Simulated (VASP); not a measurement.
Here is a VASP 6.6.1 calculation.

Contents of INCAR:

```
ALGO     = Normal         # electronic algorithm
EDIFF    = 1E-6           # SCF threshold, eV
ENCUT    = 500            # plane-wave cutoff, eV
GGA      = PE             # functional
GGA_COMPAT= False        
ISIF     = 2              # what is computed and relaxed
ISMEAR   = 0              # smearing method
LASPH    = True           # aspherical terms in the spheres
LCHARG   = False          # write CHGCAR
LREAL    = False          # projectors in reciprocal space
LWAVE    = False          # write WAVECAR
NBANDS   = 16             # bands
NELM     = 120            # most SCF steps
PREC     = Accurate       # precision mode
SIGMA    = 0.02           # smearing width, eV
```

KPOINTS

```
k-points
0
Gamma
  12 12 12
```

Contents of POSCAR:

```
GaP
1.0
    0.0000000000      2.8070530913      2.8070530913
    2.8070530913      0.0000000000      2.8070530913
    2.8070530913      2.8070530913      0.0000000000
Ga P
1 1
Direct
    0.0000000000      0.0000000000      0.0000000000
    0.2500000000      0.2500000000      0.2500000000
```

Potentials or basis: VASP PAW PBE potentials, release 64 (Ga_d, P).

Command:

```console
$ cat potpaw_PBE.64/Ga_d/POTCAR potpaw_PBE.64/P/POTCAR > POTCAR
$ mpirun -np 1 vasp_std > vasp.out
```

Q: Estimate the band gap on the k mesh.

A: 1.11 eV.

Q: What does it give for the pressure?

A: -4.0 GPa.

Caveat: the cell stands under tension. A k mesh can miss the band edges.

Timing: the PBE single point behind this (2 atoms in its input) took 42 s of wall time on one MPI rank of Intel Xeon 8259CL. The host was shared, so the time is rough.
